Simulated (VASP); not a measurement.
C5F (m.n3), 12 atoms in the cell. The cell holds a slab with vacuum, 12 atoms: a = 2.525 Å, b = 2.525 Å, c = 25.284 Å, α = 90.00°, β = 90.00°, γ = 120.00°. 

| Quantity | Value |
| --- | --- |
| Program | VASP 6.6.1 |
| Task | single point |
| Functional | PBE |
| Potentials or basis | VASP PAW PBE potentials, release 64 (C, F) |
| Cutoff | 520 eV |
| k mesh | 12 × 12 × 1 |
| Occupations | gaussian, width 0.03 eV |
| Spin | no spin polarisation |
| Dipole correction | yes |
| Further INCAR settings | ALGO = Normal; EDIFF = 1e-06; NBANDS = 39; NELMDL = -8 |

Potentials or basis: VASP PAW PBE potentials, release 64 (C, F).

The run is started by

```bash
$ cat potpaw_PBE.64/C/POTCAR potpaw_PBE.64/F/POTCAR > POTCAR
$ mpirun -np 1 vasp_std > vasp.out
```

Hardware: 1 thread of Intel(R) Xeon(R) Platinum 8375C CPU @ 2.90GHz (Ice Lake), with other jobs on the host.

**Question.** How long does it take, and how much memory?

**Answer.** It took 3.4 min on 1 thread of Intel(R) Xeon(R) Platinum 8375C CPU @ 2.90GHz (Ice Lake) (shared host), peak memory 0.28 GiB. Counts: scf iterations 23, k points 19.
